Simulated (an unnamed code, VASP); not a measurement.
## GaN: VASP beside the unnamed code

The input INCAR:

```
SYSTEM = GaN
ALGO = Normal
EDIFF = 1E-6
ENCUT = 520
GGA = PE
ISIF = 2
ISMEAR = -1
LASPH = .True.
LCHARG = .False.
LREAL = .False.
LWAVE = .False.
NBANDS = 26
NELM = 100
PREC = Accurate
SIGMA = 0.02
```

File KPOINTS:

```
k-points
0
Gamma
  12 12 6
  0 0 0
```

Contents of POSCAR:

```
GaN
1.0
    3.1831495813      0.0000000000      0.0000000000
   -1.5915747906      2.7566884014      0.0000000000
    0.0000000000      0.0000000000      5.1836255286
Ga N
2 2
Direct
    0.3333333333      0.6666666667     -0.0008868509
    0.6666666667      0.3333333333      0.4991131491
    0.3333333333      0.6666666667      0.3758868509
    0.6666666667      0.3333333333      0.8758868509
```

Input for the unnamed code:

```yaml
crystal:
  lattice:
    - [3.1831495813, 0.0, 0.0]
    - [-1.5915747906, 2.7566884014, 0.0]
    - [0.0, 0.0, 5.1836255286]
  atoms:
    - { symbol: Ga, position: [0.3333333333, 0.6666666667, -0.0008868509] }
    - { symbol: Ga, position: [0.6666666667, 0.3333333333, 0.4991131491] }
    - { symbol: "N", position: [0.3333333333, 0.6666666667, 0.3758868509] }
    - { symbol: "N", position: [0.6666666667, 0.3333333333, 0.8758868509] }
kpoints:
  mp_grid: { grid: [12, 12, 6] }
  band_path:
    path:
      - [0.0, 0.0, 0.0]
      - [0.5, 0.0, 0.0]
      - [0.3333333333, 0.3333333333, 0.0]
      - [0.0, 0.0, 0.5]
      - [0.5, 0.0, 0.5]
      - [0.3333333333, 0.3333333333, 0.5]
    npoints: 1
hamiltonian:
  xc: pbe
scf:
  occupations: { method: fermi_dirac, width: 0.02 }
  n_extra_bands: 5
output:
  forces: true
  stress: true
  eigenvalues: true
```

Alike in both runs: task single point; functional PBE; k mesh 12 × 12 × 6; occupations fermi-dirac, width 0.02 eV; no spin polarisation.

|  | VASP | unnamed code |
| --- | --- | --- |
| version | VASP 6.6.1 | unnamed code |
| potentials or method | VASP PAW PBE potentials, release 64 (Ga_d, N) | plane waves, PAW |
| plane-wave cutoff (eV) | 520 | 420 |
| valence electrons in the cell | 36 | 36 |

|  | VASP | unnamed code | unnamed code less VASP |
| --- | --- | --- | --- |
| gap on the k mesh at the Fermi level (eV) | 1.94 | 1.93 | -0.008 |
| pressure (GPa) | 6.3 | 6.2 | -0.08 |
| traceless stress, the component that is largest in VASP (GPa) | 0.08 | 0.05 | -0.029 |

The functional is the same, so the differences come from potentials, cutoffs and numerics.

Cost of the runs:

- unnamed code: 2.5 s of wall time on 4 threads of an Arm Neoverse V1, started by `dft run input.yaml --threads 4 --pin off --max-ram 5529MiB --backend cpu --events-out ev --progress --plain --runs-dir out`.

Each run was timed once on a host shared with other jobs, which can slow it. A time includes anything else that the run computed. The unnamed code was a development build.
